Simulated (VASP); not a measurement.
Wanted: the native input for a VASP 6.6.1 run.

```yaml
Task: relaxation of cell and atoms
Functional: PBEsol
Potentials_or_basis: VASP PAW PBE potentials, release 64 (Sc_sv, Al, N)
Cutoff: 600 eV
k_mesh: 6 × 6 × 6
Occupations: gaussian, width 0.1 eV
Spin: no spin polarisation
Dipole_correction: no
Further_INCAR_settings: ALGO = Normal; EDIFF = 1e-06; IBRION = 2; EDIFFG = -0.05; NSW = 100; ISIF = 3
```

The structure of ScAl3N4 lies in POSCAR:

```
ScAl3N4
1.0
   -3.2215000000      0.0000000000      0.0000000000
    0.0000000000      5.5798016766      0.0000000000
    1.6107500000     -2.7899008383     -5.0615000000
Sc Al N
1 3 4
Direct
    0.0000000000      0.3333333300      0.0000000000
    0.5000000000      0.8333333300      0.0000000000
    0.7500000000      0.4166666700      0.5000000000
    0.2500000000      0.9166666700      0.5000000000
    0.8090000000      0.1423333300      0.6180000000
    0.3090000000      0.6423333300      0.6180000000
    0.5590000000      0.2256666700      0.1180000000
    0.0590000000      0.7256666700      0.1180000000
```

These files were run (other wordings do the same):

INCAR

```
PREC     = Accurate       # precision mode
ENCUT    = 600            # plane-wave cutoff, eV
EDIFF    = 1E-6           # SCF threshold, eV
ISMEAR   = 0              # smearing method
SIGMA    = 0.1            # smearing width, eV
LREAL    = False          # projectors in reciprocal space
LASPH    = True           # aspherical terms in the spheres
NELM     = 100            # most SCF steps
ALGO     = Normal         # electronic algorithm
ISIF     = 3              # what is computed and relaxed
LWAVE    = False          # write WAVECAR
LCHARG   = False          # write CHGCAR
GGA      = PS             # functional
IBRION   = 2              # ionic algorithm
NSW      = 100            # ionic steps
EDIFFG   = -0.05          # ionic threshold
```

KPOINTS

```
Automatic mesh
0
Gamma
  6 6 6
```

Potentials or basis: VASP PAW PBE potentials, release 64 (Sc_sv, Al, N).

The run is started by

```sh
$ cat potpaw_PBE.64/Sc_sv/POTCAR potpaw_PBE.64/Al/POTCAR potpaw_PBE.64/N/POTCAR > POTCAR
$ mpirun -np 1 vasp_std > vasp.out
```

It gave:

```json
{"Relaxed volume": "11.34 Å³/atom", "Relaxed cell": "a = 3.205 Å, b = 5.602 Å, c = 5.990 Å, α = 117.80°, β = 105.52°, γ = 90.00°", "Space group after relaxing (to 0.1 Å)": "Cm (No. 8)", "Energy gained by relaxing": "67.1 meV/atom", "Ionic steps": "10", "Pressure after relaxing": "0.1 GPa", "Largest force after relaxing": "0.048 eV/Å", "Band gap on the k mesh": "3.66 eV (least direct gap 3.77 eV)"}
```

Caveat: the PAW data sets were made with another functional, which shifts forces and pressure a little; the relaxation stopped at a loose force limit of 0.05 eV/Å, so its end isn't a converged minimum.

Run time: 8.7 min on 1 thread of Intel(R) Xeon(R) 6975P-C (Granite Rapids) (shared host), peak memory 0.37 GiB.
